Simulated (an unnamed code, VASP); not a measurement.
Al4SbP3 in VASP and in the unnamed code

```
P Al Sb
1.0
     4.02017    0.00000    0.00000
     0.00000    4.02017    0.00000
     0.00000    0.00000   11.34727
P Al Sb
3 4 1
Direct
  0.00000 0.00000 0.23479
  0.50000 0.50000 0.00000
  0.00000 0.00000 0.76521
  0.00000 0.50000 0.11725
  0.50000 0.00000 0.88275
  0.00000 0.50000 0.64740
  0.50000 0.00000 0.35260
  0.50000 0.50000 0.50000
```

Alike in both runs: task single point; functional PBE; k mesh 6 × 6 × 2; no spin polarisation.

```csv
,VASP,unnamed code
version,VASP 6.6.1,unnamed code
potentials or method,"VASP PAW PBE potentials, release 64 (P, Al, Sb)","plane waves, PAW"
plane-wave cutoff (eV),520,420
occupations,"gaussian, width 0.01 eV",fixed
valence electrons in the cell,32,42
```

The unnamed code gave:

```
gap on the k mesh at the Fermi level (eV) : 0.74
pressure (GPa)                            : 0.0
rms of the force components (eV/Å)        : 0.001
```

Estimate VASP's values.

gap on the k mesh at the Fermi level (eV): 0.73; pressure (GPa): 0.0; rms of the force components (eV/Å): 0.012.

VASP's potentials hold 32 valence electrons a cell and the unnamed code's 42, so a difference there can come from the potentials and not from the codes.

Spin-orbit coupling is off throughout.

Run times:

- unnamed code: 4.9 s of wall time on 2 threads of an Arm Neoverse V2, started by `dft run input.yaml --threads 2 --pin off --max-ram 3686MiB --backend cpu --events-out ev --progress --plain --runs-dir out`.

Each time is that of a single run on a shared host, so it is rough. A time includes anything else that the run computed. The unnamed code was a development build.
